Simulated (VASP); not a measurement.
# In3GaP4 (P-43m) in VASP: a series of runs, part 2 of 2

VASP 6.6.1. The steps go on from the part before.

**3. Single point, r2SCAN**

The input, POSCAR:

```
In3GaP4
1.0
    5.7923851571      0.0000000000      0.0000000000
    0.0000000000      5.7923851571      0.0000000000
    0.0000000000      0.0000000000      5.7923851571
Ga P In
1 4 3
Direct
    0.0000000000      0.0000000000      0.0000000000
    0.2388565405      0.2388565405      0.2388565405
    0.7611434595      0.7611434595      0.2388565405
    0.7611434595      0.2388565405      0.7611434595
    0.2388565405      0.7611434595      0.7611434595
    0.5000000000      0.5000000000      0.0000000000
    0.5000000000      0.0000000000      0.5000000000
    0.0000000000      0.5000000000      0.5000000000
```

The input, INCAR.step1:

```
PREC = Accurate
ENCUT = 520
ISMEAR = 0
SIGMA = 0.01
LREAL = F
LASPH = T
NELM = 100
NBANDS = 46
GGA = PE
ALGO = Normal
EDIFF = 1E-4
LWAVE = T
LCHARG = F
```

The input, INCAR.step2:

```
PREC = Accurate
ENCUT = 520
EDIFF = 1E-7
ISMEAR = 0
SIGMA = 0.01
LREAL = F
LASPH = T
NELM = 100
ALGO = Normal
ISIF = 2
LWAVE = F
LCHARG = F
METAGGA = R2SCAN
LMIXTAU = T
NBANDS = 46
ISTART = 1
```

The input, KPOINTS:

```
Automatic mesh
0
Gamma
  4 4 4
```

Potentials or basis: VASP PAW PBE potentials, release 64 (Ga_d, P, In_d).

Run with:

```bash
$ cat potpaw_PBE.64/Ga_d/POTCAR potpaw_PBE.64/P/POTCAR potpaw_PBE.64/In_d/POTCAR > POTCAR
$ cp INCAR.step1 INCAR
$ mpirun -np 1 vasp_std > vasp.out
$ cp INCAR.step2 INCAR
$ mpirun -np 1 vasp_std > vasp.out
```

OUTCAR:

```text
PREC = Accurate
   ENCUT = 520
   EDIFF = 1E-7
   ISMEAR = 0
   LREAL = F
   LASPH = T
   NELM = 100
   ISIF = 2
   METAGGA = R2SCAN
   ISTART = 1

 ion  position               nearest neighbor table
   1  0.000  0.000  0.000-   2 2.40   3 2.40   4 2.40   5 2.40
   2  0.239  0.239  0.239-   1 2.40   6 2.55   7 2.55   8 2.55
   3  0.761  0.761  0.239-   1 2.40   6 2.55   7 2.55   8 2.55
   4  0.761  0.239  0.761-   1 2.40   6 2.55   7 2.55   8 2.55
   5  0.239  0.761  0.761-   1 2.40   6 2.55   7 2.55   8 2.55
   6  0.500  0.500  0.000-   2 2.55   3 2.55   4 2.55   5 2.55
   7  0.500  0.000  0.500-   2 2.55   3 2.55   4 2.55   5 2.55
[... 686 lines left out ...]
  Total       -0.1204849     -0.1204849     -0.1204849     -0.0000000     -0.0000000      0.0000000
  in kB       -0.9932783     -0.9932783     -0.9932783     -0.0000000     -0.0000000      0.0000000
  external PRESSURE =      -0.9932783 kB  Pullay stress =       0.0000000 kB

 VOLUME and BASIS-vectors are now :
 -----------------------------------------------------------------------------
  energy-cutoff  :      520.00
  volume of cell :      194.34
      direct lattice vectors                 reciprocal lattice vectors
     5.792385157  0.000000000  0.000000000     0.172640453  0.000000000  0.000000000
     0.000000000  5.792385157  0.000000000     0.000000000  0.172640453  0.000000000
     0.000000000  0.000000000  5.792385157     0.000000000  0.000000000  0.172640453

 POSITION                                       TOTAL-FORCE (eV/Angst)
 -----------------------------------------------------------------------------------
      0.00000      0.00000      0.00000        -0.000000     -0.000000     -0.000000
      1.38355      1.38355      1.38355         0.004224      0.004224      0.004224
      4.40884      4.40884      1.38355        -0.004224     -0.004224      0.004224
      4.40884      1.38355      4.40884        -0.004224      0.004224     -0.004224
      1.38355      4.40884      4.40884         0.004224     -0.004224     -0.004224
      2.89619      2.89619      0.00000        -0.000000     -0.000000     -0.000000
      2.89619      0.00000      2.89619        -0.000000     -0.000000     -0.000000
      0.00000      2.89619      2.89619        -0.000000     -0.000000     -0.000000
 -----------------------------------------------------------------------------------
    total drift:                               -0.000000     -0.000000      0.000000

  FREE ENERGIE OF THE ION-ELECTRON SYSTEM (eV)
  ---------------------------------------------------
  free  energy   TOTEN  =      -118.2015565642 eV

  energy  without entropy=     -118.2015565642  energy(sigma->0) =     -118.20155656
```

OUTCAR.step1:

```text
PREC = Accurate
   ENCUT = 520
   ISMEAR = 0
   LREAL = F
[... 718 lines left out ...]
      1.38355      4.40884      4.40884         0.010319     -0.010319     -0.010319
      2.89619      2.89619      0.00000        -0.000000     -0.000000     -0.000000
      2.89619      0.00000      2.89619         0.000000     -0.000000      0.000000
      0.00000      2.89619      2.89619        -0.000000     -0.000000      0.000000
 -----------------------------------------------------------------------------------
    total drift:                               -0.000000     -0.000000      0.000000

  FREE ENERGIE OF THE ION-ELECTRON SYSTEM (eV)
  ---------------------------------------------------
  free  energy   TOTEN  =       -34.1780182350 eV

  energy  without entropy=      -34.1780182350  energy(sigma->0) =      -34.17801823
```

OSZICAR.step1:

```text
N       E                     dE             d eps       ncg     rms          rms(c)
DAV:   1     0.697440333267E+03    0.69744E+03   -0.32833E+04   958   0.193E+03
DAV:   2     0.759515460891E+02   -0.62149E+03   -0.60318E+03   944   0.513E+02
DAV:   3    -0.285905042942E+02   -0.10454E+03   -0.10064E+03  1064   0.200E+02
DAV:   4    -0.354469256662E+02   -0.68564E+01   -0.68173E+01  1170   0.496E+01
DAV:   5    -0.357061945431E+02   -0.25927E+00   -0.25910E+00  1326   0.100E+01    0.113E+01
DAV:   6    -0.342590129219E+02    0.14472E+01   -0.28951E+00  1296   0.171E+01    0.638E+00
DAV:   7    -0.341798840768E+02    0.79129E-01   -0.12874E+00  1370   0.489E+00    0.235E+00
DAV:   8    -0.341776484070E+02    0.22357E-02   -0.17377E-01  1252   0.377E+00    0.101E+00
DAV:   9    -0.341789956011E+02   -0.13472E-02   -0.40966E-02  1232   0.246E+00    0.366E-01
DAV:  10    -0.341777422099E+02    0.12534E-02   -0.85443E-03  1332   0.100E+00    0.199E-01
DAV:  11    -0.341780549318E+02   -0.31272E-03   -0.15771E-03  1180   0.204E-01    0.123E-01
DAV:  12    -0.341780182350E+02    0.36697E-04   -0.22985E-04   752   0.120E-01
   1 F= -.34178018E+02 E0= -.34178018E+02  d E =-.106942E-52
```

It took 3.2 min on 1 thread of Intel Xeon 6975P-C (Granite Rapids), shared host; peak memory 0.4 GiB.

Results:

```yaml
Free_energy: -118.2016 eV
Pressure: -0.1 GPa
Largest_force: 0.007 eV/Å
Band_gap_on_the_k_mesh: 1.22 eV
```

Forces on the atoms (eV/Å):
```
Ga   0.000  0.000  0.000
P    0.004  0.004  0.004
P   -0.004 -0.004  0.004
P   -0.004  0.004 -0.004
P    0.004 -0.004 -0.004
In   0.000  0.000  0.000
In   0.000  0.000  0.000
In   0.000  0.000  0.000
```

Caveat: the PAW data sets were made with another functional, which shifts forces and pressure a little; spin-orbit coupling is left out, which moves the levels of the heavy elements. A k mesh can miss the band edges.

**4. Single point, r2SCAN (25.02 Å³/atom)**

This run uses another cell than the first one, of 25.02 Å³/atom.

POSCAR, as its differences from that of step 3:

```diff
@@ -2,5 +2,5 @@
 1.0
-    5.7923851571      0.0000000000      0.0000000000
-    0.0000000000      5.7923851571      0.0000000000
-    0.0000000000      0.0000000000      5.7923851571
+    5.8497392352      0.0000000000      0.0000000000
+    0.0000000000      5.8497392352      0.0000000000
+    0.0000000000      0.0000000000      5.8497392352
 Ga P In
```

The input, INCAR.step1:

```
PREC = Accurate ; ENCUT = 520
ISMEAR = 0 ; SIGMA = 0.01
LREAL = F ; LASPH = T
NELM = 60 ; NBANDS = 46
GGA = PE ; ALGO = Normal
EDIFF = 1E-4 ; LWAVE = T
LCHARG = F
```

The input, INCAR.step2:

```
PREC = Accurate ; ENCUT = 520
EDIFF = 1E-6 ; ISMEAR = 0
SIGMA = 0.01 ; LREAL = F
LASPH = T ; NELM = 60
ALGO = Normal ; ISIF = 2
LWAVE = F ; LCHARG = T
METAGGA = R2SCAN ; LMIXTAU = T
LELF = T ; LVHAR = T
NBANDS = 46 ; ISTART = 1
```

The input, KPOINTS:

```
regular mesh
0
Gamma
  4 4 4
```

Run with:

```bash
$ cat potpaw_PBE.64/Ga_d/POTCAR potpaw_PBE.64/P/POTCAR potpaw_PBE.64/In_d/POTCAR > POTCAR
$ cp INCAR.step1 INCAR
$ mpirun -np 1 vasp_std > vasp.out
$ cp INCAR.step2 INCAR
$ mpirun -np 1 vasp_std > vasp.out
```

It took 3.1 min on 1 thread of Intel Xeon 6975P-C (Granite Rapids), shared host; peak memory 0.4 GiB.

The run converged. Its results:

```
Free energy            : -118.1624 eV
Pressure               : -2.1 GPa
Largest force          : 0.028 eV/Å
Band gap on the k mesh : 1.03 eV
```

Forces on the atoms (eV/Å):
```
Ga   0.000  0.000  0.000
P    0.016  0.016  0.016
P   -0.016 -0.016  0.016
P   -0.016  0.016 -0.016
P    0.016 -0.016 -0.016
In   0.000  0.000  0.000
In   0.000  0.000  0.000
In   0.000  0.000  0.000
```

Levels at points of the mesh, in eV from the valence-band top:
| k point | band 34 | band 35 | band 36 | band 37 | band 38 | band 39 |
| --- | --- | --- | --- | --- | --- | --- |
| (0.00, 0.00, 0.00) | 0.00 | 0.00 | 0.00 | 1.03 | 2.08 | 2.08 |
| (0.50, 0.00, 0.00) | -1.56 | -1.22 | -1.22 | 2.68 | 2.68 | 3.42 |
| (0.50, 0.50, 0.00) | -1.17 | -1.04 | -0.70 | 2.99 | 2.99 | 3.58 |
| (0.50, 0.50, 0.50) | -0.86 | -0.74 | -0.74 | 1.34 | 1.87 | 1.87 |

Caveat: the PAW data sets were made with another functional, which shifts forces and pressure a little; spin-orbit coupling is left out, which moves the levels of the heavy elements. A k mesh can miss the band edges.

**5. Single point, r2SCAN (25.75 Å³/atom)**

This run uses another cell than the first one, of 25.75 Å³/atom.

POSCAR, as its differences from that of step 4:

```diff
@@ -2,5 +2,5 @@
 1.0
-    5.8497392352      0.0000000000      0.0000000000
-    0.0000000000      5.8497392352      0.0000000000
-    0.0000000000      0.0000000000      5.8497392352
+    5.9059901785      0.0000000000      0.0000000000
+    0.0000000000      5.9059901785      0.0000000000
+    0.0000000000      0.0000000000      5.9059901785
 Ga P In
```

The input, INCAR.step1:

```
SYSTEM = In3GaP4
PREC = Accurate
ENCUT = 520
ISMEAR = 0
SIGMA = 0.01
LREAL = .FALSE.
LASPH = .TRUE.
NELM = 80
NBANDS = 46
GGA = PE
ALGO = Normal
EDIFF = 1E-4
LWAVE = .TRUE.
LCHARG = .FALSE.
```

The input, INCAR.step2:

```
SYSTEM = In3GaP4
PREC = Accurate
ENCUT = 520
EDIFF = 1E-6
ISMEAR = 0
SIGMA = 0.01
LREAL = .FALSE.
LASPH = .TRUE.
NELM = 80
ALGO = Normal
ISIF = 2
LWAVE = .FALSE.
LCHARG = .FALSE.
METAGGA = R2SCAN
LMIXTAU = .TRUE.
NBANDS = 46
ISTART = 1
```

The input, KPOINTS:

```
regular mesh
0
G
  4 4 4
  0 0 0
```

Run with:

```bash
$ cat potpaw_PBE.64/Ga_d/POTCAR potpaw_PBE.64/P/POTCAR potpaw_PBE.64/In_d/POTCAR > POTCAR
$ cp INCAR.step1 INCAR
$ mpirun -np 1 vasp_std > vasp.out
$ cp INCAR.step2 INCAR
$ mpirun -np 1 vasp_std > vasp.out
```

It took 3.1 min on 1 thread of Intel Xeon 6975P-C (Granite Rapids), shared host; peak memory 0.39 GiB.

Results (log left out):

```yaml
Free_energy: -118.0560 eV
Pressure: -3.8 GPa
Largest_force: 0.047 eV/Å
Band_gap_on_the_k_mesh: 0.85 eV
```

Forces in eV/Å, atoms in the order of the input:
```
Ga   0.000  0.000  0.000
P    0.027  0.027  0.027
P   -0.027 -0.027  0.027
P   -0.027  0.027 -0.027
P    0.027 -0.027 -0.027
In   0.000  0.000  0.000
In   0.000  0.000  0.000
In   0.000  0.000  0.000
```

Levels at points of the mesh, in eV from the valence-band top:
```
           k point  band 32  band 33  band 34  band 35  band 36  band 37  band 38  band 39  band 40  band 41
(0.00, 0.00, 0.00)    -2.14    -2.14     0.00     0.00     0.00     0.85     2.12     2.12     2.12     2.35
(0.50, 0.00, 0.00)    -2.79    -1.49    -1.49    -1.17    -1.17     2.67     2.70     3.36     3.51     4.58
(0.50, 0.50, 0.00)    -2.61    -1.12    -1.12    -0.99    -0.67     2.91     2.93     3.48     3.48     5.20
(0.50, 0.50, 0.50)    -0.83    -0.83    -0.83    -0.71    -0.71     1.27     1.79     1.79     1.79     4.95
```

Caveat: the cell stands under tension; the PAW data sets were made with another functional, which shifts forces and pressure a little; spin-orbit coupling is left out, which moves the levels of the heavy elements.

**6. Overview**

| cell | gap on the mesh (eV) | pressure (GPa) | largest force (eV/Å) |
| --- | --- | --- | --- |
| a = 5.792 Å, 8 atoms | 1.22 | -0.1 | 0.01 |
| a = 5.850 Å, 8 atoms | 1.03 | -2.1 | 0.03 |
| a = 5.906 Å, 8 atoms | 0.85 | -3.8 | 0.05 |

Alike in all rows: task single point; level r2SCAN; potentials or basis VASP PAW PBE potentials, release 64 (Ga_d, P, In_d); no spin polarisation; k mesh 4 × 4 × 4; cutoff (eV) 520; smearing gaussian 0.01 eV.

Caveats: the PAW data sets were made with another functional, which shifts forces and pressure a little; spin-orbit coupling is left out, which moves the levels of the heavy elements; the cell stands under tension (at least some runs).

Total energies depend on the potentials used, so only differences within one code and one set of settings carry meaning.
